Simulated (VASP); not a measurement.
Mg2SO:

```
O Mg S
1.0
     3.67487    0.00000    0.00000
     0.00000    3.67487    0.00000
     0.00000    0.00000    4.88397
O Mg S
1 2 1
Direct
  0.00000 0.00000 0.00000
  0.00000 0.50000 0.81132
  0.50000 0.00000 0.18868
  0.50000 0.50000 0.50000
```

Program: VASP 6.6.1. Alike in all runs: task single point; no spin polarisation; cell as given; k mesh 4 × 4 × 2; smearing gaussian 0.01 eV.

Q: Order these runs on this cell by their band gap on the k mesh, lowest first.
A. level PBE; potentials or basis VASP PAW PBE potentials, release 64 (O, Mg, S); cutoff (eV) 600
B. level LDA; potentials or basis VASP PAW LDA potentials, release 64 (O, Mg, S); cutoff (eV) 600
C. level r2SCAN; potentials or basis VASP PAW PBE potentials, release 64 (O, Mg, S); cutoff (eV) 660

A: B (1.40 eV), A (1.58 eV), C (2.14 eV).

Caveats: all runs use coarse meshes.

A k mesh can miss the band edges.

Wall times with 4 atoms in the input: LDA single point, 16 s; PBE single point, 17 s; r2SCAN single point, 71 s. They ran on one MPI rank of Intel Xeon Platinum 8488C (Sapphire Rapids). Each time covers all that its run computed. The hosts were shared with other jobs, which can slow a run.
